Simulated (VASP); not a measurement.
# SiO2 (Pmma) in VASP: notebook

The runs below take SiO2 through single point, relaxation of shape and atoms at fixed volume, with LDA.

Program: VASP 6.6.1. These are calculated values, not measurements. Logs are shortened: lines on timing, memory, paths and dates and some standing lists are left out, and cuts for length are marked.

## (1) The cell of the first run

The structure is orthorhombic, space group Pmma (No. 51). Conventional cell: a = 5.362 Å, b = 7.822 Å, c = 8.194 Å, α = 90.00°, β = 90.00°, γ = 90.00°. Within 2.2 Å of Si (site symmetry m) lie 4 O at 1.63 to 1.64 Å. Si (site symmetry mm2) has 4 O at 1.64 to 1.65 Å within 2.2 Å. O (site symmetry 2) has 2 Si at 1.63 Å within 2.2 Å. Within 2.2 Å of O (site symmetry mm2) lie 2 Si at 1.64 Å. Within 2.2 Å of O (site symmetry m) lie 2 Si at 1.64 Å. Within 2.2 Å of O (site symmetry 2/m) lie 2 Si at 1.65 Å.

## (2) Single point, LDA (19.09 Å³/atom)

File INCAR:

```
SYSTEM = SiO2
PREC = Accurate ; ENCUT = 520
EDIFF = 1E-6 ; ISMEAR = 0
SIGMA = 0.02 ; LREAL = Auto
LASPH = .True. ; NELM = 60
ALGO = Normal ; ISIF = 2
LWAVE = .False. ; LCHARG = .False.
NBANDS = 63
```

File KPOINTS:

```
Automatic mesh
0
Gamma
  4 4 4
  0 0 0
```

File POSCAR:

```
SiO2
1.0
    5.3619939815      0.0000000000      0.0000000000
    0.0000000000      7.8217925212      0.0000000000
    0.0000000000      0.0000000000      8.1937497018
Si O
6 12
Direct
    0.2500000000      0.2008883499      0.1083518074
    0.7500000000      0.7991116501      0.8916481926
    0.7500000000      0.2008883499      0.8916481926
    0.2500000000      0.7991116501      0.1083518074
    0.2500000000      0.5000000000      0.3833361316
    0.7500000000      0.5000000000      0.6166638684
    0.0000000000      0.2353803970      0.0000000000
    0.5000000000      0.7646196030      0.0000000000
    0.0000000000      0.7646196030      0.0000000000
    0.5000000000      0.2353803970      0.0000000000
    0.2500000000      0.0000000000      0.1644963520
    0.7500000000      0.0000000000      0.8355036480
    0.2500000000      0.3304255802      0.2649989088
    0.7500000000      0.6695744198      0.7350010912
    0.7500000000      0.3304255802      0.7350010912
    0.2500000000      0.6695744198      0.2649989088
    0.5000000000      0.5000000000      0.5000000000
    0.0000000000      0.5000000000      0.5000000000
```

Potentials or basis: VASP PAW LDA potentials, release 64 (Si, O).

On the command line:

```console
$ cat potpaw_LDA.64/Si/POTCAR potpaw_LDA.64/O/POTCAR > POTCAR
$ mpirun -np 1 vasp_std > vasp.out
```

OUTCAR:

```text
SYSTEM = SiO2
   PREC = Accurate
   ENCUT = 520
   EDIFF = 1E-6
   ISMEAR = 0
   LREAL = Auto
   LASPH = .True.
   NELM = 60
   ISIF = 2

 ion  position               nearest neighbor table
   1  0.250  0.201  0.108-   7 1.63  10 1.63  13 1.64  11 1.64   4 3.14
   2  0.750  0.799  0.892-   8 1.63   9 1.63  14 1.64  12 1.64   3 3.14
   3  0.750  0.201  0.892-   7 1.63  10 1.63  15 1.64  12 1.64   2 3.14
   4  0.250  0.799  0.108-   8 1.63   9 1.63  16 1.64  11 1.64   1 3.14
   5  0.250  0.500  0.383-  13 1.64  16 1.64  17 1.65  18 1.65
   6  0.750  0.500  0.617-  14 1.64  15 1.64  17 1.65  18 1.65
   7  0.000  0.235  0.000-   1 1.63   3 1.63
   8  0.500  0.765  0.000-   2 1.63   4 1.63
   9  0.000  0.765  0.000-   2 1.63   4 1.63
  10  0.500  0.235  0.000-   1 1.63   3 1.63
  11  0.250  0.000  0.164-   1 1.64   4 1.64
  12  0.750  0.000  0.836-   2 1.64   3 1.64
  13  0.250  0.330  0.265-   1 1.64   5 1.64
  14  0.750  0.670  0.735-   2 1.64   6 1.64
  15  0.750  0.330  0.735-   3 1.64   6 1.64
  16  0.250  0.670  0.265-   4 1.64   5 1.64
  17  0.500  0.500  0.500-   5 1.65   6 1.65
  18  0.000  0.500  0.500-   5 1.65   6 1.65

  LATTYP: Found a simple orthorhombic cell.
 ALAT       =     5.3619939815
 B/A-ratio  =     1.4587469789
 C/A-ratio  =     1.5281161691

  Lattice vectors:

 A1 = (   5.3619939815,   0.0000000000,   0.0000000000)
 A2 = (   0.0000000000,   7.8217925212,   0.0000000000)
 A3 = (   0.0000000000,   0.0000000000,   8.1937497018)

Analysis of symmetry for initial positions (statically):
=====================================================================
 Subroutine PRICEL returns:
 Original cell was already a primitive cell.

 Routine SETGRP: Setting up the symmetry group for a
 simple orthorhombic supercell.

 Subroutine GETGRP returns: Found  8 space group operations
 (whereof  4 operations were pure point group operations)
 out of a pool of  8 trial point group operations.

The static configuration has the point symmetry C_2h.
 The point group associated with its full space group is D_2h.

Analysis of symmetry for dynamics (positions and initial velocities):
=====================================================================
 Subroutine PRICEL returns:
 Original cell was already a primitive cell.

 Routine SETGRP: Setting up the symmetry group for a
 simple orthorhombic supercell.

 Subroutine GETGRP returns: Found  8 space group operations
 (whereof  4 operations were pure point group operations)
 out of a pool of  8 trial point group operations.

The dynamic configuration has the point symmetry C_2h.
 The point group associated with its full space group is D_2h.

 Subroutine INISYM returns: Found  8 space group operations
 (whereof  4 operations are pure point group operations),
 and found     1 'primitive' translations

----------------------------------------------------------------------------------------

                                     Primitive cell

  volume of cell :     343.6492

  direct lattice vectors                    reciprocal lattice vectors
     5.361993982  0.000000000  0.000000000     0.186497785  0.000000000  0.000000000
     0.000000000  7.821792521  0.000000000     0.000000000  0.127847932  0.000000000
     0.000000000  0.000000000  8.193749702     0.000000000  0.000000000  0.122044245

  length of vectors
     5.361993982  7.821792521  8.193749702     0.186497785  0.127847932  0.122044245

  position of ions in fractional coordinates (direct lattice)
     0.250000000  0.200888350  0.108351807
     0.750000000  0.799111650  0.891648193
     0.750000000  0.200888350  0.891648193
     0.250000000  0.799111650  0.108351807
     0.250000000  0.500000000  0.383336132
     0.750000000  0.500000000  0.616663868
[... 10 lines left out ...]
     0.500000000  0.500000000  0.500000000
     0.000000000  0.500000000  0.500000000

  ion indices of the primitive-cell ions
   primitive index   ion index
                 1           1
                 2           2
                 3           3
                 4           4
                 5           5
                 6           6
[... 10 lines left out ...]
                17          17
                18          18

----------------------------------------------------------------------------------------

 KPOINTS: Automatic mesh

Automatic generation of k-mesh.
 Grid dimensions read from file:
 generate k-points for:    4    4    4

 Generating k-lattice:

  Cartesian coordinates                     Fractional coordinates (reciprocal lattice)
     0.046624446  0.000000000  0.000000000     0.250000000  0.000000000  0.000000000
     0.000000000  0.031961983  0.000000000     0.000000000  0.250000000  0.000000000
     0.000000000  0.000000000  0.030511061     0.000000000  0.000000000  0.250000000

  Length of vectors
     0.046624446  0.031961983  0.030511061

  Shift w.r.t. Gamma in fractional coordinates (k-lattice)
     0.000000000  0.000000000  0.000000000

 Subroutine IBZKPT returns following result:
 ===========================================

 Found     27 irreducible k-points:

 Following reciprocal coordinates:
            Coordinates               Weight
  0.000000  0.000000  0.000000      1.000000
  0.250000  0.000000  0.000000      2.000000
  0.500000  0.000000  0.000000      1.000000
  0.000000  0.250000  0.000000      2.000000
  0.250000  0.250000  0.000000      4.000000
  0.500000  0.250000  0.000000      2.000000
[... 16 lines left out ...]
  0.250000  0.250000  0.500000      4.000000
  0.500000  0.250000  0.500000      2.000000
 [... further k-points ...]
   k-points           NKPTS =     27   k-points in BZ     NKDIM =     27   number of bands    NBANDS=     63
   number of dos      NEDOS =    301   number of ions     NIONS =     18
   total plane-waves  NPLWV = 153600
   dimension x,y,z NGX =    40 NGY =   60 NGZ =   64
   dimension x,y,z NGXF=    80 NGYF=  120 NGZF=  128
   ions per type =               6  12
   NGX,Y,Z   is equivalent  to a cutoff of  12.40, 12.75, 12.99 a.u.
   NGXF,Y,Z  is equivalent  to a cutoff of  24.80, 25.51, 25.97 a.u.
 SYSTEM =  SiO2
   PREC   = accura    normal or accurate (medium, high low for compatibility)
   ISTART =      0    job   : 0-new  1-cont  2-samecut
   ICHARG =      2    charge: 1-file 2-atom 10-const
   ISPIN  =      1    spin polarized calculation?
   LNONCOLLINEAR =      F non collinear calculations
   LSORBIT =      F    spin-orbit coupling
   LASPH  =      T    aspherical Exc in radial PAW
   ENCUT  =  520.0 eV  38.22 Ry    6.18 a.u.   9.97 14.54 15.23*2*pi/ulx,y,z
   NELM   =     60;   NELMIN=  2; NELMDL= -5     # of ELM steps
   EDIFF  = 0.1E-05   stopping-criterion for ELM
   LREAL  =      T    real-space projection
   EDIFFG = 0.1E-04   stopping-criterion for IOM
   NSW    =      0    number of steps for IOM
   IBRION =     -1    ionic relax: 0-MD 1-quasi-New 2-CG
   NFREE  =      0    steps in history (QN), initial steepest desc. (CG)
   ISIF   =      2    stress and relaxation
   ISYM   =      2    0-nonsym 1-usesym 2-fastsym
   POTIM  = 0.5000    time-step for ionic-motion
   TEBEG  =    0.0;   TEEND  =   0.0 temperature during run
   PSTRESS=    0.0 pullay stress
   NELECT =      96.0000    total number of electrons
   NUPDOWN=      -1.0000    fix difference up-down
   EMIN   =  10.00;   EMAX   =-10.00  energy-range for DOS
   EFERMI =   0.00;   METHOD = LEGACY
   ISMEAR =     0;   SIGMA  =   0.02  broadening in eV -4-tet -1-fermi 0-gaus
   EFERMI_NEDOS =   21; number of points for ismear=-14 and -15
   IALGO  =     38    algorithm
   IMIX   =      4    mixing-type and parameters
     AMIX     =   0.40;   BMIX     =  1.00
     AMIX_MAG =   1.60;   BMIX_MAG =  1.00
  volume/ion in A,a.u.               =      19.09       128.84
  Fermi-wavevector in a.u.,A,eV,Ry     =   1.070188  2.022362 15.582789  1.145303
  Thomas-Fermi vector in A             =   2.205891
   LORBIT       =      0    0 simple, 1 ext, 2 COOP (PROOUT), +10 PAW based schemes
   GGA     = CA    functional components
   LHFCALC =     F    Hartree Fock is set to
   AEXX    =    0.0000 exact exchange contribution
   IVDW    =     0    specifies the selected vdW correction
   LEPSILON=     F    determine dielectric tensor
   LRPA    =     F    only Hartree local field effects (RPA)
 non-spin polarized calculation
 Gauss-broadening in eV      SIGMA  =   0.02
  energy-cutoff  :      520.00
  volume of cell :      343.65
 maximum number of plane-waves:      9316
 NGX is ok and might be reduce to    40

 number of electron      95.9999985 magnetization

 Free energy of the ion-electron system (eV)
  ---------------------------------------------------
  ext. energy  EPLUGINS =         0.00000000
  ---------------------------------------------------
  free energy    TOTEN  =      -154.73915597 eV

  energy without entropy =     -154.73915597  energy(sigma->0) =     -154.73915597

 E-fermi :  -1.8053     XC(G=0):  -7.3640

 val. band max:       -1.9001602555   @ k =   0.0000   0.0000   0.0000
 cond. band min:       3.2523569984   @ k =   0.0000   0.0000   0.0000
 fundamental gap:      5.1525172538
 Fermi energy:        -1.8053354425

 k-point     1 :       0.0000    0.0000    0.0000
  band No.  band energies     occupation
      1     -20.8482      2.00000
      2     -20.2123      2.00000
      3     -20.1923      2.00000
      4     -19.9614      2.00000
      5     -19.2267      2.00000
      6     -19.1539      2.00000
[... 52 lines left out ...]
     59       6.9918      0.00000
     60       7.4128      0.00000

 k-point     2 :       0.2500    0.0000    0.0000
  band No.  band energies     occupation
      1     -20.7347      2.00000
      2     -20.1111      2.00000
      3     -20.0849      2.00000
      4     -20.0684      2.00000
      5     -19.3911      2.00000
      6     -19.3550      2.00000
[... 52 lines left out ...]
     59       7.2098      0.00000
     60       7.4591      0.00000

 k-point     3 :       0.5000    0.0000    0.0000
  band No.  band energies     occupation
      1     -20.4406      2.00000
      2     -20.4406      2.00000
      3     -19.7490      2.00000
      4     -19.7490      2.00000
      5     -19.7474      2.00000
      6     -19.7474      2.00000
[... 1312 lines left out ...]
     59       7.4790      0.00000
     60       7.4896      0.00000

 k-point    24 :       0.5000    0.2500    0.5000
  band No.  band energies     occupation
      1     -20.3863      2.00000
      2     -20.3863      2.00000
      3     -19.9957      2.00000
      4     -19.9957      2.00000
      5     -19.5495      2.00000
      6     -19.5495      2.00000
[... 52 lines left out ...]
     59       7.6658      0.00000
     60       7.6658      0.00000

 [... further k-points ...]

 [bands above 60 left out]

------------------------ aborting loop because EDIFF is reached ----------------------------------------

  FORCE on cell =-STRESS in cart. coord.  units (eV):
  Direction    XX          YY          ZZ          XY          YZ          ZX
  --------------------------------------------------------------------------------------
  -------------------------------------------------------------------------------------
  Total      -17.6419877    -17.6090652    -17.7564018      0.0000000      0.0000000      0.0000000
  in kB      -82.2513037    -82.0978108    -82.7847306      0.0000000      0.0000000      0.0000000
  external PRESSURE =     -82.3779484 kB  Pullay stress =       0.0000000 kB

 VOLUME and BASIS-vectors are now :
 -----------------------------------------------------------------------------
  energy-cutoff  :      520.00
  volume of cell :      343.65
      direct lattice vectors                 reciprocal lattice vectors
     5.361993982  0.000000000  0.000000000     0.186497785  0.000000000  0.000000000
     0.000000000  7.821792521  0.000000000     0.000000000  0.127847932  0.000000000
     0.000000000  0.000000000  8.193749702     0.000000000  0.000000000  0.122044245

 POSITION                                       TOTAL-FORCE (eV/Angst)
 -----------------------------------------------------------------------------------
      1.34050      1.57131      0.88781         0.000000      0.029135      0.034053
      4.02150      6.25049      7.30594         0.000000     -0.029135     -0.034053
      4.02150      1.57131      7.30594        -0.000000      0.029135     -0.034053
      1.34050      6.25049      0.88781         0.000000     -0.029135      0.034053
      1.34050      3.91090      3.14096         0.000000     -0.000000      0.025152
      4.02150      3.91090      5.05279        -0.000000      0.000000     -0.025152
[... 10 lines left out ...]
      2.68100      3.91090      4.09687         0.000000      0.000000      0.000000
      0.00000      3.91090      4.09687         0.000000      0.000000      0.000000
 -----------------------------------------------------------------------------------
    total drift:                                0.000000      0.000000     -0.000000

  FREE ENERGIE OF THE ION-ELECTRON SYSTEM (eV)
  ---------------------------------------------------
  free  energy   TOTEN  =      -154.7391559680 eV

  energy  without entropy=     -154.7391559680  energy(sigma->0) =     -154.73915597
```

Wall time 21 min (1 thread of Intel Xeon 8481C, shared host); peak memory 0.52 GiB.

What came out:

```yaml
Free_energy: -154.7392 eV
Pressure: -8.2 GPa
Largest_force: 0.045 eV/Å
Band_gap_on_the_k_mesh: 5.15 eV
```

Forces in eV/Å, atoms in the order of the input:
```
Si   0.000  0.029  0.034
Si   0.000 -0.029 -0.034
Si   0.000  0.029 -0.034
Si   0.000 -0.029  0.034
Si   0.000  0.000  0.025
Si   0.000  0.000 -0.025
O    0.000  0.003  0.000
O    0.000 -0.003  0.000
O    0.000 -0.003  0.000
O    0.000  0.003  0.000
O    0.000  0.000  0.016
O    0.000  0.000 -0.016
O    0.000 -0.004  0.001
O    0.000  0.004 -0.001
O    0.000 -0.004 -0.001
O    0.000  0.004  0.001
O    0.000  0.000  0.000
O    0.000  0.000  0.000
```

Caveat: the cell stands under tension.

(Part 1 of 2 ends here.)
